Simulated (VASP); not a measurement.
# BSe in VASP: single point with r2SCAN

Aim: the single point of BSe with r2SCAN.

All numbers are computed with VASP 6.6.1; they aren't measurements. Logs are shortened: lines on timing, memory, paths and dates and some standing lists are left out, and cuts for length are marked.

## Step 1: The cell of the first run

The cell holds a slab with vacuum, 4 atoms: a = 3.243 Å, b = 3.243 Å, c = 30.510 Å, α = 90.00°, β = 90.00°, γ = 120.00°.

## Step 2: Single point, r2SCAN

The input, POSCAR:

```
BSe
1.0
    3.2430864083      0.0000000000      0.0000000000
   -1.6215432042      2.8085952162      0.0000000000
    0.0000000000      0.0000000000     30.5100880000
B Se
2 2
Direct
    0.3333333333      0.6666666667      0.3885705370
    0.3333333333      0.6666666667      0.3325024406
    0.6666666667      0.3333333333      0.4192446243
    0.6666666667      0.3333333333      0.3018283533
```

The input, INCAR.step1:

```
SYSTEM = BSe
PREC = Accurate ; ENCUT = 460
ISMEAR = 0 ; SIGMA = 0.01
LREAL = .False. ; LASPH = .True.
NELM = 120 ; LDIPOL = .True.
IDIPOL = 3 ; DIPOL = 0.5 0.5 0.361
NBANDS = 17 ; GGA = PE
ALGO = Normal ; EDIFF = 1E-5
LWAVE = .True. ; LCHARG = .False.
GGA_COMPAT = .False. ; NELMDL = -8
```

The input, INCAR.step2:

```
SYSTEM = BSe
PREC = Accurate ; ENCUT = 460
EDIFF = 1E-6 ; ISMEAR = 0
SIGMA = 0.01 ; LREAL = .False.
LASPH = .True. ; NELM = 120
ALGO = Normal ; ISIF = 2
LWAVE = .False. ; LCHARG = .False.
LDIPOL = .True. ; IDIPOL = 3
DIPOL = 0.5 0.5 0.361 ; METAGGA = R2SCAN
LMIXTAU = .True. ; NBANDS = 17
ISTART = 1 ; GGA_COMPAT = .False.
```

The input, KPOINTS:

```
Automatic mesh
0
Gamma
  6 6 1
  0 0 0
```

Potentials or basis: VASP PAW PBE potentials, release 64 (B, Se).

The run is started by

```
cat potpaw_PBE.64/B/POTCAR potpaw_PBE.64/Se/POTCAR > POTCAR
cp INCAR.step1 INCAR
mpirun -np 1 vasp_std > vasp.out
cp INCAR.step2 INCAR
mpirun -np 1 vasp_std > vasp.out
```

OUTCAR:

```text
SYSTEM = BSe
   PREC = Accurate
   ENCUT = 460
   EDIFF = 1E-6
   ISMEAR = 0
   LREAL = .False.
   LASPH = .True.
   NELM = 120
   ISIF = 2
   METAGGA = R2SCAN
   ISTART = 1

 ion  position               nearest neighbor table
   1  0.333  0.667  0.389-   2 1.71   3 2.09   3 2.09   3 2.09
   2  0.333  0.667  0.333-   1 1.71   4 2.09   4 2.09   4 2.09
   3  0.667  0.333  0.419-   1 2.09   1 2.09   1 2.09
   4  0.667  0.333  0.302-   2 2.09   2 2.09   2 2.09

  LATTYP: Found a hexagonal cell.
 ALAT       =     3.2430864083
 C/A-ratio  =     9.4077320672

  Lattice vectors:

 A1 = (   3.2430864083,   0.0000000000,   0.0000000000)
 A2 = (  -1.6215432042,   2.8085952162,   0.0000000000)
 A3 = (   0.0000000000,   0.0000000000,  30.5100880000)

Analysis of symmetry for initial positions (statically):
=====================================================================
 Subroutine PRICEL returns:
 Original cell was already a primitive cell.

 Routine SETGRP: Setting up the symmetry group for a
 hexagonal supercell.

 Subroutine GETGRP returns: Found 12 space group operations
 (whereof  6 operations were pure point group operations)
 out of a pool of 24 trial point group operations.

The static configuration has the point symmetry C_3v.
 The point group associated with its full space group is D_3h.

Analysis of symmetry for dynamics (positions and initial velocities):
=====================================================================
 Subroutine PRICEL returns:
 Original cell was already a primitive cell.

 Routine SETGRP: Setting up the symmetry group for a
 hexagonal supercell.

 Subroutine GETGRP returns: Found 12 space group operations
 (whereof  6 operations were pure point group operations)
 out of a pool of 24 trial point group operations.

The dynamic configuration has the point symmetry C_3v.
 The point group associated with its full space group is D_3h.

 Subroutine INISYM returns: Found 12 space group operations
 (whereof  6 operations are pure point group operations),
 and found     1 'primitive' translations

----------------------------------------------------------------------------------------

                                     Primitive cell

  volume of cell :     277.9017

  direct lattice vectors                    reciprocal lattice vectors
     3.243086408  0.000000000  0.000000000     0.308348244  0.178024942  0.000000000
    -1.621543204  2.808595216  0.000000000     0.000000000  0.356049884  0.000000000
     0.000000000  0.000000000 30.510088000     0.000000000  0.000000000  0.032776044

  length of vectors
     3.243086408  3.243086408 30.510088000     0.356049884  0.356049884  0.032776044

  position of ions in fractional coordinates (direct lattice)
     0.333333333  0.666666667  0.388570537
     0.333333333  0.666666667  0.332502441
     0.666666667  0.333333333  0.419244624
     0.666666667  0.333333333  0.301828353

  ion indices of the primitive-cell ions
   primitive index   ion index
                 1           1
                 2           2
                 3           3
                 4           4

----------------------------------------------------------------------------------------

 KPOINTS: Automatic mesh

Automatic generation of k-mesh.
 Grid dimensions read from file:
 generate k-points for:    6    6    1

 Generating k-lattice:

  Cartesian coordinates                     Fractional coordinates (reciprocal lattice)
     0.051391374  0.029670824  0.000000000     0.166666667  0.000000000  0.000000000
     0.000000000  0.059341647  0.000000000     0.000000000  0.166666667  0.000000000
     0.000000000  0.000000000  0.032776044     0.000000000  0.000000000  1.000000000

  Length of vectors
     0.059341647  0.059341647  0.032776044

  Shift w.r.t. Gamma in fractional coordinates (k-lattice)
     0.000000000  0.000000000  0.000000000

 Subroutine IBZKPT returns following result:
 ===========================================

 Found      7 irreducible k-points:

 Following reciprocal coordinates:
            Coordinates               Weight
  0.000000  0.000000  0.000000      1.000000
  0.166667 -0.000000  0.000000      6.000000
  0.333333  0.000000  0.000000      6.000000
  0.500000  0.000000  0.000000      3.000000
  0.166667  0.166667  0.000000      6.000000
  0.333333  0.166667  0.000000     12.000000
  0.333333  0.333333  0.000000      2.000000
   k-points           NKPTS =      7   k-points in BZ     NKDIM =      7   number of bands    NBANDS=     17
   number of dos      NEDOS =    301   number of ions     NIONS =      4
   total plane-waves  NPLWV = 124416
   dimension x,y,z NGX =    24 NGY =   24 NGZ =  216
   dimension x,y,z NGXF=    48 NGYF=   48 NGZF=  432
   ions per type =               2   2
   NGX,Y,Z   is equivalent  to a cutoff of  12.30, 12.30, 11.77 a.u.
   NGXF,Y,Z  is equivalent  to a cutoff of  24.61, 24.61, 23.54 a.u.
 SYSTEM =  BSe
   PREC   = accura    normal or accurate (medium, high low for compatibility)
   ISTART =      1    job   : 0-new  1-cont  2-samecut
   ICHARG =      0    charge: 1-file 2-atom 10-const
   ISPIN  =      1    spin polarized calculation?
   LNONCOLLINEAR =      F non collinear calculations
   LSORBIT =      F    spin-orbit coupling
   LASPH  =      T    aspherical Exc in radial PAW
   ENCUT  =  460.0 eV  33.81 Ry    5.81 a.u.   5.67  5.67 53.36*2*pi/ulx,y,z
   NELM   =    120;   NELMIN=  2; NELMDL=  0     # of ELM steps
   EDIFF  = 0.1E-05   stopping-criterion for ELM
   LREAL  =      F    real-space projection
   EDIFFG = 0.1E-04   stopping-criterion for IOM
   NSW    =      0    number of steps for IOM
   IBRION =     -1    ionic relax: 0-MD 1-quasi-New 2-CG
   NFREE  =      0    steps in history (QN), initial steepest desc. (CG)
   ISIF   =      2    stress and relaxation
   ISYM   =      2    0-nonsym 1-usesym 2-fastsym
   POTIM  = 0.5000    time-step for ionic-motion
   TEBEG  =    0.0;   TEEND  =   0.0 temperature during run
   PSTRESS=    0.0 pullay stress
   NELECT =      18.0000    total number of electrons
   NUPDOWN=      -1.0000    fix difference up-down
   EMIN   =  10.00;   EMAX   =-10.00  energy-range for DOS
   EFERMI =   0.00;   METHOD = LEGACY
   ISMEAR =     0;   SIGMA  =   0.01  broadening in eV -4-tet -1-fermi 0-gaus
   EFERMI_NEDOS =   21; number of points for ismear=-14 and -15
   IALGO  =     38    algorithm
   IMIX   =      4    mixing-type and parameters
     AMIX     =   0.40;   BMIX     =  1.00
     AMIX_MAG =   1.60;   BMIX_MAG =  1.00
  volume/ion in A,a.u.               =      69.48       468.84
  Fermi-wavevector in a.u.,A,eV,Ry     =   0.657459  1.242417  5.881149  0.432252
  Thomas-Fermi vector in A             =   1.728973
   LORBIT       =      0    0 simple, 1 ext, 2 COOP (PROOUT), +10 PAW based schemes
   METAGGA = R2SCAN    functional components
   LHFCALC =     F    Hartree Fock is set to
   AEXX    =    0.0000 exact exchange contribution
   IVDW    =     0    specifies the selected vdW correction
   LEPSILON=     F    determine dielectric tensor
   LRPA    =     F    only Hartree local field effects (RPA)
 non-spin polarized calculation
 Gauss-broadening in eV      SIGMA  =   0.01
  energy-cutoff  :      460.00
  volume of cell :      277.90
 maximum number of plane-waves:      6248
 NGX is ok and might be reduce to    24
   NGX = 11   NGY = 11   NGZ =107

 dipolmoment           0.000000      0.000000      0.000000 electrons x Angstroem

 number of electron      17.9999999 magnetization

 dipolmoment           0.000000      0.000000     -0.000000 electrons x Angstroem

 Free energy of the ion-electron system (eV)
  ---------------------------------------------------
  ext. energy  EPLUGINS =         0.00000000
  ---------------------------------------------------
  free energy    TOTEN  =       -44.07663245 eV

  energy without entropy =      -44.07663245  energy(sigma->0) =      -44.07663245

 E-fermi :  -3.5926     XC(G=0):  -2.5925

 val. band max:       -3.7183932850   @ k =   0.0000   0.0000   0.0000
 cond. band min:      -0.7314293762   @ k =   0.5000   0.0000   0.0000
 fundamental gap:      2.9869639088
 Fermi energy:        -3.5925979241

 k-point     1 :       0.0000    0.0000    0.0000
  band No.  band energies     occupation
      1     -19.8745      2.00000
      2     -19.2179      2.00000
      3     -11.3401      2.00000
      4      -7.1495      2.00000
      5      -4.6533      2.00000
      6      -4.6533      2.00000
[... 9 lines left out ...]
     16       2.3760      0.00000
     17       2.4976      0.00000

 k-point     2 :       0.1667   -0.0000    0.0000
  band No.  band energies     occupation
      1     -19.4488      2.00000
      2     -18.8029      2.00000
      3     -11.0416      2.00000
      4      -7.0682      2.00000
      5      -7.0213      2.00000
      6      -6.0690      2.00000
[... 9 lines left out ...]
     16       2.9990      0.00000
     17       3.1969      0.00000

 k-point     3 :       0.3333    0.0000    0.0000
  band No.  band energies     occupation
      1     -18.2975      2.00000
      2     -17.7018      2.00000
      3     -11.4433      2.00000
      4      -9.8608      2.00000
      5      -8.9845      2.00000
      6      -6.5441      2.00000
[... 9 lines left out ...]
     16       4.3068      0.00000
     17       4.4721      0.00000

 k-point     4 :       0.5000    0.0000    0.0000
  band No.  band energies     occupation
      1     -17.3534      2.00000
      2     -16.8470      2.00000
      3     -12.9047      2.00000
      4     -11.5502      2.00000
      5      -8.2634      2.00000
      6      -6.9626      2.00000
[... 9 lines left out ...]
     16       5.8369      0.00000
     17       6.6850      0.00000

 k-point     5 :       0.1667    0.1667    0.0000
  band No.  band energies     occupation
      1     -18.6498      2.00000
      2     -18.0338      2.00000
      3     -10.9165      2.00000
      4      -8.7289      2.00000
      5      -8.6232      2.00000
      6      -7.2299      2.00000
[... 9 lines left out ...]
     16       3.7394      0.00000
     17       3.8921      0.00000

 k-point     6 :       0.3333    0.1667    0.0000
  band No.  band energies     occupation
      1     -17.4326      2.00000
      2     -16.9090      2.00000
      3     -12.3443      2.00000
      4     -10.9296      2.00000
      5      -8.7450      2.00000
      6      -7.9138      2.00000
[... 9 lines left out ...]
     16       5.5119      0.00000
     17       5.8010      0.00000

 k-point     7 :       0.3333    0.3333    0.0000
  band No.  band energies     occupation
      1     -16.8686      2.00000
      2     -16.4170      2.00000
      3     -12.6023      2.00000
      4     -11.0979      2.00000
      5      -9.9521      2.00000
      6      -8.9063      2.00000
[... 9 lines left out ...]
     16       7.0925      0.00000
     17       7.1214      0.00000

------------------------ aborting loop because EDIFF is reached ----------------------------------------

 vacuum level on the upper side and lower side of the slab       (xc-potential included)         0.023         0.019

  FORCE on cell =-STRESS in cart. coord.  units (eV):
  Direction    XX          YY          ZZ          XY          YZ          ZX
  --------------------------------------------------------------------------------------
  -------------------------------------------------------------------------------------
  Total        0.0878532      0.0878532     -0.0105154     -0.0000000      0.0000000     -0.0000000
  in kB        0.5064973      0.5064973     -0.0606243     -0.0000000      0.0000000     -0.0000000
  external PRESSURE =       0.3174567 kB  Pullay stress =       0.0000000 kB

 VOLUME and BASIS-vectors are now :
 -----------------------------------------------------------------------------
  energy-cutoff  :      460.00
  volume of cell :      277.90
      direct lattice vectors                 reciprocal lattice vectors
     3.243086408  0.000000000  0.000000000     0.308348244  0.178024942  0.000000000
    -1.621543204  2.808595216  0.000000000     0.000000000  0.356049884  0.000000000
     0.000000000  0.000000000 30.510088000     0.000000000  0.000000000  0.032776044

 POSITION                                       TOTAL-FORCE (eV/Angst)
 -----------------------------------------------------------------------------------
     -0.00000      1.87240     11.85532        -0.000000      0.000000      0.007273
     -0.00000      1.87240     10.14468         0.000000      0.000000     -0.007273
      1.62154      0.93620     12.79119         0.000000     -0.000000     -0.000629
      1.62154      0.93620      9.20881         0.000000     -0.000000      0.000629
 -----------------------------------------------------------------------------------
    total drift:                                0.000000     -0.000000      0.000432

  FREE ENERGIE OF THE ION-ELECTRON SYSTEM (eV)
  ---------------------------------------------------
  free  energy   TOTEN  =       -44.0766324545 eV

  energy  without entropy=      -44.0766324545  energy(sigma->0) =      -44.07663245

 vacuum level on the upper side and lower side of the slab         2.190         2.188
```

It took 8.7 min on 1 thread of Intel Xeon 8259CL, shared host; peak memory 0.39 GiB.

What came out:

| Property | Result |
| --- | --- |
| Free energy | -44.0766 eV |
| Largest force | 0.007 eV/Å |
| Band gap on the k mesh | 2.99 eV (least direct gap 3.63 eV) |

Forces in eV/Å, atoms in the order of the input:
```
B    0.000  0.000  0.007
B    0.000  0.000 -0.007
Se   0.000  0.000 -0.001
Se   0.000  0.000  0.001
```

Caveat: the PAW data sets were made with another functional, which shifts forces and pressure a little.
